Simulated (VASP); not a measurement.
A run of VASP 6.6.1 is set up as follows.

The input INCAR:

```
PREC = Accurate
ENCUT = 520
EDIFF = 1E-6
ISMEAR = -1
SIGMA = 0.01
LREAL = False
LASPH = True
NELM = 120
ALGO = Normal
ISIF = 2
LWAVE = False
LCHARG = False
GGA = PE
NBANDS = 90
GGA_COMPAT = False
```

The input KPOINTS:

```
regular mesh
0
Gamma
  1 1 1
```

POSCAR

```
TiSi12N16
1.0
    7.6633883300      0.0000000000      0.0000000000
   -3.8316941700      6.6366889800      0.0000000000
    0.0000000000      0.0000000000      5.8522780000
Si N Ti
12 16 1
Direct
    0.2228229299      0.8180654565      0.3753615259
    0.4006478818      0.2265771388      0.1278794343
    0.8284971330      0.5936854977      0.1271279321
    0.1800995355      0.4142871556      0.3754679802
    0.6014350649      0.7798533298      0.3757384731
    0.7764793605      0.1813722179      0.1265633656
    0.2285304855      0.8146685819      0.8745749946
    0.4006583724      0.2268379616      0.6229353766
    0.8285896014      0.5937013188      0.6227400681
    0.1734964355      0.4087370989      0.8752248270
    0.5922556871      0.7748808202      0.8751727105
    0.7754917220      0.1813845735      0.6239823194
    0.3402543095      0.6736536869      0.3757806789
    0.6613650848      0.3312585548      0.1246085712
    0.9650803125      0.6627708505      0.3750272971
    0.2763064860      0.9605458413      0.1228765961
    0.6810548363      0.7181404785      0.1210323570
    0.3323595012      0.3024808012      0.3753886948
    0.0374155590      0.3415906647      0.1271334000
    0.7091274267      0.0405081511      0.3752496037
    0.3366184484      0.6669467280      0.8752027843
    0.6612661594      0.3317102861      0.6259446322
    0.9681920839      0.6456172668      0.8746397557
    0.2780550195      0.9611559347      0.6272962426
    0.6821150755      0.7188681004      0.6299382907
    0.3102739755      0.2799484812      0.8754350015
    0.0368439587      0.3402574698      0.6235566731
    0.7207546318      0.0428073398      0.8752699376
   -0.0387310422     -0.0750122541     -0.1231214580
```

Potentials or basis: VASP PAW PBE potentials, release 64 (Si, N, Ti_sv).

Run with:

```sh
$ cat potpaw_PBE.64/Si/POTCAR potpaw_PBE.64/N/POTCAR potpaw_PBE.64/Ti_sv/POTCAR > POTCAR
$ mpirun -np 1 vasp_gam > vasp.out
```

Problem. Estimate the pressure.

Solution. 3.8 GPa.

Problem. What does it give for the largest force?

Solution. 0.047 eV/Å.

Stress tensor (GPa, compression positive):
```
-2.27 -0.92 -0.01
-0.92 -2.89 -0.05
-0.01 -0.05 16.55
```

Caveat: the k points lie up to 1.07 Å⁻¹ apart, too coarse for converged energies, forces and pressures.

Time and hardware: the PBE single point behind this (29 atoms in its input) took 88 s of wall time on one MPI rank of Intel Xeon Platinum 8375C (Ice Lake). The host was shared with other jobs.
